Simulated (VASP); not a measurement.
Runs of VASP 6.6.1 on Be. The structure is that of space group Fd-3m (No. 227), or close to it. The cells are those of the table. This isn't the form of Be at room conditions, which is hcp.

```tsv
task	cell	gap on the mesh (eV)	pressure (GPa)
relaxation of cell and atoms	relaxed from a = 3.097 Å, angles 60.0°, 2 atoms	none	0.1
single point	a = 2.963 Å, angles 60.0°, 2 atoms	none	45.1
relaxation of cell and atoms	relaxed to 45 GPa from a = 3.097 Å, angles 60.0°, 2 atoms	none	45.0
single point	a = 3.207 Å, angles 60.0°, 2 atoms	none	(a)
```

Alike in all rows: level PBE; potentials or basis VASP PAW PBE potentials, release 64 (Be); no spin polarisation; k mesh 17 × 17 × 17; cutoff (eV) 600; smearing fermi-dirac 0.1 eV.

Task: Fill in the values left out.

Result: (a) 15.1.

Caveats: the cell stands under pressure (at least some runs); the cell is relaxed towards a set pressure, so the run minimises the enthalpy, not the energy (at least some runs).

A gap of «none» marks levels without a gap at the run's occupations.

Wall time of the runs with 2 atoms in the input: PBE single point (2 runs), 11 to 40 s each; PBE cell relaxation (2 runs), 56 to 61 s each. They ran on one MPI rank of Intel Xeon 8481C. Launch command: `mpirun -np 1 vasp_std > vasp.out`. Each time covers all that its run computed. The hosts were shared with other jobs.
